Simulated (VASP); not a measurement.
# Pb (P6_3/mmc) in VASP: relaxation of cell and atoms with LDA

Aim: the relaxation of cell and atoms of Pb with LDA.

All numbers are computed with VASP 6.6.1; they aren't measurements. Logs are shortened: lines on timing, memory, paths and dates and some standing lists are left out, and cuts for length are marked.

## 1. The cell of the first run

It takes space group P6_3/mmc (No. 194, hexagonal). The conventional cell has a = 4.812 Å, b = 4.812 Å, c = 7.919 Å, α = 90.00°, β = 90.00°, γ = 120.00°. Pb (site symmetry 3m) has 4 Pb at 2.95 to 2.97 Å within 3.9 Å.

This isn't the form of Pb at room conditions, which is fcc.

## 2. Relaxation of cell and atoms, LDA

The input, INCAR:

```
SYSTEM = Pb
PREC = Accurate
ENCUT = 500
EDIFF = 1E-7
ISMEAR = 0
SIGMA = 0.1
LREAL = .FALSE.
LASPH = .TRUE.
NELM = 120
ALGO = Normal
ISIF = 3
LWAVE = .FALSE.
LCHARG = .FALSE.
IBRION = 2
NSW = 80
EDIFFG = -0.01
GGA_COMPAT = .FALSE.
NELMIN = 4
```

The input, KPOINTS:

```
Automatic mesh
0
G
  12 12 6
  0 0 0
```

The input, POSCAR:

```
Pb
1.0
    4.8123045368      0.0000000001      0.0000000000
   -2.4061522684      4.1675779795      0.0000000000
    0.0000000000      0.0000000000      7.9190478275
Pb
4
Direct
    0.3333333333      0.6666666667      0.0627154156
    0.6666666667      0.3333333333      0.5627154156
    0.3333333333      0.6666666667      0.4372845844
    0.6666666667      0.3333333333      0.9372845844
```

Potentials or basis: VASP PAW LDA potentials, release 64 (Pb_d).

Started as:

```bash
> cat potpaw_LDA.64/Pb_d/POTCAR > POTCAR
> mpirun -np 1 vasp_std > vasp.out
```

OUTCAR:

```text
SYSTEM = Pb
   PREC = Accurate
   ENCUT = 500
   EDIFF = 1E-7
   ISMEAR = 0
   LREAL = .FALSE.
   LASPH = .TRUE.
   NELM = 120
   ISIF = 3
   IBRION = 2
   NSW = 80
   EDIFFG = -0.01
   NELMIN = 4

 ion  position               nearest neighbor table
   1  0.333  0.667  0.063-   4 2.95   4 2.95   4 2.95   3 2.97
   2  0.667  0.333  0.563-   3 2.95   3 2.95   3 2.95   4 2.97
   3  0.333  0.667  0.437-   2 2.95   2 2.95   2 2.95   1 2.97
   4  0.667  0.333  0.937-   1 2.95   1 2.95   1 2.95   2 2.97

  LATTYP: Found a hexagonal cell.
 ALAT       =     4.8123045368
 C/A-ratio  =     1.6455832683

  Lattice vectors:

 A1 = (   4.8123045368,   0.0000000001,   0.0000000000)
 A2 = (  -2.4061522684,   4.1675779795,   0.0000000000)
 A3 = (   0.0000000000,   0.0000000000,   7.9190478275)

Analysis of symmetry for initial positions (statically):
=====================================================================
 Subroutine PRICEL returns:
 Original cell was already a primitive cell.

 Routine SETGRP: Setting up the symmetry group for a
 hexagonal supercell.

 Subroutine GETGRP returns: Found 24 space group operations
 (whereof 12 operations were pure point group operations)
 out of a pool of 24 trial point group operations.

The static configuration has the point symmetry D_3d.
 The point group associated with its full space group is D_6h.

Analysis of symmetry for dynamics (positions and initial velocities):
=====================================================================
 Subroutine PRICEL returns:
 Original cell was already a primitive cell.

 Routine SETGRP: Setting up the symmetry group for a
 hexagonal supercell.

 Subroutine GETGRP returns: Found 24 space group operations
 (whereof 12 operations were pure point group operations)
 out of a pool of 24 trial point group operations.

The dynamic configuration has the point symmetry D_3d.
 The point group associated with its full space group is D_6h.

 Subroutine INISYM returns: Found 24 space group operations
 (whereof 12 operations are pure point group operations),
 and found     1 'primitive' translations

----------------------------------------------------------------------------------------

                                     Primitive cell

  volume of cell :     158.8217

  direct lattice vectors                    reciprocal lattice vectors
     4.812304537  0.000000000  0.000000000     0.207800648  0.119973760  0.000000000
    -2.406152268  4.167577979  0.000000000    -0.000000000  0.239947520  0.000000000
     0.000000000  0.000000000  7.919047828     0.000000000  0.000000000  0.126277808

  length of vectors
     4.812304537  4.812304537  7.919047828     0.239947520  0.239947520  0.126277808

  position of ions in fractional coordinates (direct lattice)
     0.333333333  0.666666667  0.062715416
     0.666666667  0.333333333  0.562715416
     0.333333333  0.666666667  0.437284584
     0.666666667  0.333333333  0.937284584

  ion indices of the primitive-cell ions
   primitive index   ion index
                 1           1
                 2           2
                 3           3
                 4           4

----------------------------------------------------------------------------------------

 KPOINTS: Automatic mesh

Automatic generation of k-mesh.
 Grid dimensions read from file:
 generate k-points for:   12   12    6

 Generating k-lattice:

  Cartesian coordinates                     Fractional coordinates (reciprocal lattice)
     0.017316721  0.009997813  0.000000000     0.083333333  0.000000000  0.000000000
    -0.000000000  0.019995627  0.000000000     0.000000000  0.083333333  0.000000000
     0.000000000  0.000000000  0.021046301     0.000000000  0.000000000  0.166666667

  Length of vectors
     0.019995627  0.019995627  0.021046301

  Shift w.r.t. Gamma in fractional coordinates (k-lattice)
     0.000000000  0.000000000  0.000000000

 Subroutine IBZKPT returns following result:
 ===========================================

 Found     76 irreducible k-points:

 Following reciprocal coordinates:
            Coordinates               Weight
  0.000000  0.000000  0.000000      1.000000
  0.083333  0.000000  0.000000      6.000000
  0.166667  0.000000  0.000000      6.000000
  0.250000  0.000000  0.000000      6.000000
  0.333333  0.000000  0.000000      6.000000
  0.416667  0.000000  0.000000      6.000000
[... 16 lines left out ...]
  0.250000  0.000000  0.166667     12.000000
  0.333333  0.000000  0.166667     12.000000
 [... further k-points ...]
   k-points           NKPTS =     76   k-points in BZ     NKDIM =     76   number of bands    NBANDS=     33
   number of dos      NEDOS =    301   number of ions     NIONS =      4
   total plane-waves  NPLWV =  77760
   dimension x,y,z NGX =    36 NGY =   36 NGZ =   60
   dimension x,y,z NGXF=    72 NGYF=   72 NGZF=  120
   ions per type =               4
   NGX,Y,Z   is equivalent  to a cutoff of  12.44, 12.44, 12.60 a.u.
   NGXF,Y,Z  is equivalent  to a cutoff of  24.87, 24.87, 25.19 a.u.
 SYSTEM =  Pb
   PREC   = accura    normal or accurate (medium, high low for compatibility)
   ISTART =      0    job   : 0-new  1-cont  2-samecut
   ICHARG =      2    charge: 1-file 2-atom 10-const
   ISPIN  =      1    spin polarized calculation?
   LNONCOLLINEAR =      F non collinear calculations
   LSORBIT =      F    spin-orbit coupling
   LASPH  =      T    aspherical Exc in radial PAW
   ENCUT  =  500.0 eV  36.75 Ry    6.06 a.u.   8.77  8.77 14.44*2*pi/ulx,y,z
   NELM   =    120;   NELMIN=  4; NELMDL= -5     # of ELM steps
   EDIFF  = 0.1E-06   stopping-criterion for ELM
   LREAL  =      F    real-space projection
   EDIFFG = -.1E-01   stopping-criterion for IOM
   NSW    =     80    number of steps for IOM
   IBRION =      2    ionic relax: 0-MD 1-quasi-New 2-CG
   NFREE  =      1    steps in history (QN), initial steepest desc. (CG)
   ISIF   =      3    stress and relaxation
   ISYM   =      2    0-nonsym 1-usesym 2-fastsym
   POTIM  = 0.5000    time-step for ionic-motion
   TEBEG  =    0.0;   TEEND  =   0.0 temperature during run
   PSTRESS=    0.0 pullay stress
   NELECT =      56.0000    total number of electrons
   NUPDOWN=      -1.0000    fix difference up-down
   EMIN   =  10.00;   EMAX   =-10.00  energy-range for DOS
   EFERMI =   0.00;   METHOD = LEGACY
   ISMEAR =     0;   SIGMA  =   0.10  broadening in eV -4-tet -1-fermi 0-gaus
   EFERMI_NEDOS =   21; number of points for ismear=-14 and -15
   IALGO  =     38    algorithm
   IMIX   =      4    mixing-type and parameters
     AMIX     =   0.40;   BMIX     =  1.00
     AMIX_MAG =   1.60;   BMIX_MAG =  1.00
  volume/ion in A,a.u.               =      39.71       267.95
  Fermi-wavevector in a.u.,A,eV,Ry     =   1.156558  2.185578 18.199525  1.337627
  Thomas-Fermi vector in A             =   2.293178
   LORBIT       =      0    0 simple, 1 ext, 2 COOP (PROOUT), +10 PAW based schemes
   GGA     = CA    functional components
   LHFCALC =     F    Hartree Fock is set to
   AEXX    =    0.0000 exact exchange contribution
   IVDW    =     0    specifies the selected vdW correction
   LEPSILON=     F    determine dielectric tensor
   LRPA    =     F    only Hartree local field effects (RPA)
 conjugate gradient relaxation of ions
 non-spin polarized calculation
 Gauss-broadening in eV      SIGMA  =   0.10
  energy-cutoff  :      500.00
  volume of cell :      158.82
 maximum number of plane-waves:      4096
 NGX is ok and might be reduce to    36
   NGX = 17   NGY = 17   NGZ = 29

 number of electron      55.9999997 magnetization

 Free energy of the ion-electron system (eV)
  ---------------------------------------------------
  ext. energy  EPLUGINS =         0.00000000
  ---------------------------------------------------
  free energy    TOTEN  =       -15.61482894 eV

  energy without entropy =      -15.60751528  energy(sigma->0) =      -15.61117211

 E-fermi :   4.2776     XC(G=0):  -8.8613

 val. band max:        4.2661965766   @ k =   0.0833   0.0833   0.0000
 cond. band min:       4.3125213041   @ k =   0.0000   0.0000   0.3333
 fundamental gap:      0.0463247275
 Fermi energy:         4.2776117811

 k-point     1 :       0.0000    0.0000    0.0000
  band No.  band energies     occupation
      1     -13.0049      2.00000
      2     -13.0049      2.00000
      3     -12.9241      2.00000
      4     -12.9241      2.00000
      5     -12.9233      2.00000
      6     -12.9022      2.00000
[... 25 lines left out ...]
     32       6.5567      0.00000
     33       6.8541      0.00000

 k-point     2 :       0.0833    0.0000    0.0000
  band No.  band energies     occupation
      1     -13.0147      2.00000
      2     -13.0082      2.00000
      3     -12.9326      2.00000
      4     -12.9296      2.00000
      5     -12.9248      2.00000
      6     -12.8898      2.00000
[... 25 lines left out ...]
     32       6.7193      0.00000
     33       7.0157      0.00000

 k-point     3 :       0.1667    0.0000    0.0000
  band No.  band energies     occupation
      1     -13.0314      2.00000
      2     -13.0152      2.00000
      3     -12.9507      2.00000
      4     -12.9420      2.00000
      5     -12.9245      2.00000
      6     -12.8694      2.00000
[... 25 lines left out ...]
     32       7.0935      0.00000
     33       7.2158      0.00000

 k-point     4 :       0.2500    0.0000    0.0000
  band No.  band energies     occupation
      1     -13.0427      2.00000
      2     -13.0215      2.00000
      3     -12.9702      2.00000
      4     -12.9547      2.00000
      5     -12.9191      2.00000
      6     -12.8537      2.00000
[... 25 lines left out ...]
     32       7.2292      0.00000
     33       7.4683      0.00000

 k-point     5 :       0.3333    0.0000    0.0000
  band No.  band energies     occupation
      1     -13.0453      2.00000
      2     -13.0253      2.00000
      3     -12.9889      2.00000
      4     -12.9643      2.00000
      5     -12.9069      2.00000
      6     -12.8437      2.00000
[... 604 lines left out ...]
 k-point    22 :       0.1667    0.0000    0.1667
  band No.  band energies     occupation
      1     -13.0258      2.00000
      2     -13.0113      2.00000
      3     -12.9490      2.00000
      4     -12.9480      2.00000
      5     -12.9311      2.00000
      6     -12.8722      2.00000
[... 25 lines left out ...]
     32       7.2410      0.00000
     33       7.2549      0.00000

 k-point    23 :       0.2500    0.0000    0.1667
  band No.  band energies     occupation
      1     -13.0363      2.00000
      2     -13.0178      2.00000
      3     -12.9658      2.00000
      4     -12.9606      2.00000
      5     -12.9256      2.00000
      6     -12.8567      2.00000
[... 25 lines left out ...]
     32       7.4765      0.00000
     33       7.6534      0.00000

 k-point    24 :       0.3333    0.0000    0.1667
  band No.  band energies     occupation
      1     -13.0383      2.00000
      2     -13.0219      2.00000
      3     -12.9833      2.00000
      4     -12.9695      2.00000
      5     -12.9130      2.00000
      6     -12.8461      2.00000
[... 25 lines left out ...]
     32       7.8537      0.00000
     33       7.9148      0.00000

 [... further k-points ...]

------------------------ aborting loop because EDIFF is reached ----------------------------------------

  FORCE on cell =-STRESS in cart. coord.  units (eV):
  Direction    XX          YY          ZZ          XY          YZ          ZX
  --------------------------------------------------------------------------------------
  -------------------------------------------------------------------------------------
  Total        0.0383286      0.0383286      0.0064617      0.0000000      0.0000000      0.0000000
  in kB        0.3866548      0.3866548      0.0651850      0.0000000      0.0000000      0.0000000
  external PRESSURE =       0.2794982 kB  Pullay stress =       0.0000000 kB

 VOLUME and BASIS-vectors are now :
 -----------------------------------------------------------------------------
  energy-cutoff  :      500.00
  volume of cell :      158.82
      direct lattice vectors                 reciprocal lattice vectors
     4.812304537  0.000000000  0.000000000     0.207800648  0.119973760  0.000000000
    -2.406152268  4.167577979  0.000000000    -0.000000000  0.239947520  0.000000000
     0.000000000  0.000000000  7.919047828     0.000000000  0.000000000  0.126277808

 POSITION                                       TOTAL-FORCE (eV/Angst)
 -----------------------------------------------------------------------------------
     -0.00000      2.77839      0.49665         0.000000     -0.000000     -0.000100
      2.40615      1.38919      4.45617        -0.000000      0.000000     -0.000100
     -0.00000      2.77839      3.46288         0.000000     -0.000000      0.000100
      2.40615      1.38919      7.42240        -0.000000      0.000000      0.000100
 -----------------------------------------------------------------------------------
    total drift:                               -0.000000     -0.000000      0.000000

  FREE ENERGIE OF THE ION-ELECTRON SYSTEM (eV)
  ---------------------------------------------------
  free  energy   TOTEN  =       -15.6148289438 eV

  energy  without entropy=      -15.6075152814  energy(sigma->0) =      -15.61117211

 reached required accuracy - stopping structural energy minimisation
```

Wall time 3.6 min (1 thread of Intel Xeon 6975P-C (Granite Rapids), shared host); peak memory 0.4 GiB.

Results:

| Quantity | Value |
| --- | --- |
| Free energy | -15.6148 eV |
| Pressure after relaxing | 0.0 GPa |
| Band gap on the k mesh | zero (bands 28 and 29 overlap by 0.61 eV) |

Final structure:
```
Pb
1.0
     4.81230    0.00000    0.00000
    -2.40615    4.16758    0.00000
     0.00000    0.00000    7.91905
Pb
4
Direct
  0.33333 0.66667 0.06272
  0.66667 0.33333 0.56272
  0.33333 0.66667 0.43728
  0.66667 0.33333 0.93728
```

Caveat: the relaxation stopped at its first step, so nothing moved; spin-orbit coupling is left out, which moves the levels of the heavy elements.
